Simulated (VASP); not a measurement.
# Ge16H6N: single point with PBEsol

System: Ge16H6N, a slab with vacuum.

```
H Ge N
1.0
     8.00445    0.00000    0.00000
     4.00222    6.93206    0.00000
     0.00000    0.00000   19.63475
H Ge N
6 16 1
Direct
  0.16667 0.16666 0.05093
  0.66667 0.16666 0.05093
  0.16666 0.66667 0.05093
  0.66666 0.66667 0.05093
  0.48079 0.06595 0.12341
  0.39992 0.03563 0.22836
  0.16667 0.16666 0.12987
  0.66667 0.16666 0.12987
  0.16666 0.66667 0.12987
  0.66666 0.66667 0.12987
  0.83188 0.33351 0.17332
  0.33164 0.33551 0.17487
  0.83221 0.83638 0.17350
  0.33079 0.83355 0.17435
  0.82513 0.34270 0.28315
  0.33947 0.33445 0.28778
  0.83194 0.83014 0.28977
  0.34145 0.82657 0.28695
  0.00750 0.98442 0.34240
  0.50201 0.99929 0.34722
  0.00149 0.50623 0.34604
  0.49730 0.49979 0.34733
  0.16457 0.24654 0.18748
```

```
Program                : VASP 6.6.1
Task                   : single point
Functional             : PBEsol
Potentials or basis    : VASP PAW PBE potentials, release 64 (H, Ge_d, N)
Cutoff                 : 520 eV
k mesh                 : 1 × 1 × 1
Occupations            : fermi-dirac, width 0.05 eV
Spin                   : collinear spin, ferromagnetic start
Starting moments       : [0.0, 0.0, 0.0, 0.0, 0.0, 0.0, 0.0, 0.0, 0.0, 0.0, 0.0, 0.0, 0.0, 0.0, 0.0, 0.0, 0.0, 0.0, 0.0, 0.0, 0.0, 0.0, 1.0] μB
Dipole correction      : no
Further INCAR settings : LREAL = Auto; ALGO = Normal; EDIFF = 1e-06; NBANDS = 138
```

```yaml
Largest_force: 47.631 eV/Å
Net_moment: 0.79 μB per cell
Site_moments: H +0.00, -0.00, +0.01 (each value once); Ge +0.01, -0.00, +0.00, +0.02, +0.09, +0.03, +0.14 (each value once); N +0.02 μB
Valence_electrons_inside_the_program's_atomic_spheres: H 0.54, 0.48, 0.41 (each value once); Ge 13.86, 12.48, 12.49, 12.46, 12.55, 12.64, 12.47, 12.53, 12.41, 12.40, 12.43, 12.42, 12.21, 12.24 (each value once); N 4.18
```

Forces on the atoms (eV/Å):
```
H    -0.029   0.277   0.218
H     0.020  -0.004  -0.271
H    -0.055  -0.021  -0.218
H     0.017  -0.066  -0.290
H     0.095   0.030   0.144
H     0.149  -0.441   1.185
Ge  -11.826 -22.171 -40.463
Ge   -0.884  -0.433  -0.149
Ge    0.119  -0.044   0.677
Ge    0.376   0.625  -0.125
Ge   -1.246   0.664  -2.218
Ge    3.480   1.838  -1.047
Ge   -0.292  -0.494  -0.661
Ge   -0.441  -0.678  -2.891
Ge   -0.267   0.096   2.727
Ge    0.120  -0.422   2.189
Ge   -0.193   0.295  -0.368
Ge    0.089   0.629   1.353
Ge    0.430   0.411   1.191
Ge   -0.125   0.366  -0.352
Ge    0.125  -0.504   0.947
Ge    0.408  -0.155   0.141
N     9.931  20.203  38.281
```

Levels at points of the mesh, in eV from the Fermi level:
Spin up:
```tsv
k point	band 115	band 116	band 117	band 118	band 119	band 120	band 121	band 122
(0.00, 0.00, 0.00)	-0.65	-0.47	-0.44	-0.04	0.07	0.40	0.61	1.25
```
Spin down:
```csv
k point,band 114,band 115,band 116,band 117,band 118,band 119,band 120,band 121
"(0.00, 0.00, 0.00)",-0.73,-0.63,-0.43,-0.36,0.12,0.18,0.48,0.64
```

It took 19 min on 1 thread of Intel(R) Xeon(R) Platinum 8488C (Sapphire Rapids), on a shared host, peak memory 1.4 GiB.

Caveat: the k points lie up to 0.91 Å⁻¹ apart, too coarse for converged energies, forces and pressures; atoms lie so close that the PAW spheres overlap strongly, which falsifies energies and pressures; there is no dipole correction, which matters where the two faces differ; the PAW data sets were made with another functional, which shifts forces and pressure a little.
